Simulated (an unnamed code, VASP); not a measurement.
One calculation of NaH, two programs

```
Na H
1.0
     0.00000    2.41545   -2.41545
     4.83091    0.00000    0.00000
    -2.41545   -4.83091   -2.41545
Na H
3 3
Direct
  0.00000 0.00000 0.00000
  0.33333 0.33333 0.66667
  0.66667 0.66667 0.33333
  0.00000 0.50000 0.00000
  0.33333 0.83333 0.66667
  0.66667 0.16667 0.33333
```

Alike in both runs: task single point; functional PBE; k mesh 8 × 8 × 8; occupations gaussian, width 0.02 eV; no spin polarisation.

```csv
,VASP,unnamed code
version,VASP 6.6.1,unnamed code
potentials or method,"VASP PAW PBE potentials, release 64 (Na_pv, H)","scalar-relativistic, plane waves, PAW"
plane-wave cutoff (eV),520,420
valence electrons in the cell,24,30
```

|  | VASP | unnamed code | unnamed code less VASP |
| --- | --- | --- | --- |
| gap on the k mesh at the Fermi level (eV) | 3.76 | 3.76 | +0.002 |
| least direct gap on the mesh (eV) | 3.93 | 3.93 | +0.002 |
| pressure (GPa) | 0.0 | 0.0 | +0.03 |

VASP's potentials hold 24 valence electrons a cell and the unnamed code's 30, so a difference there can come from the potentials and not from the codes.

How long it took:

|  | VASP | unnamed code |
| --- | --- | --- |
| wall time | not given | 14 s |
| run on | 1 core | 1 thread |
| processor | AMD EPYC 9R45 (Zen 5) | Arm Neoverse V2 |
| launch command | `mpirun -np 1 vasp_std > vasp.out` | `dft run input.yaml --threads 1 --pin off --max-ram 2560MiB --backend cpu --events-out ev --progress --plain --runs-dir out` |

Each run was timed once on a host shared with other jobs, which can slow it. A time includes anything else that the run computed. The unnamed code was a development build.
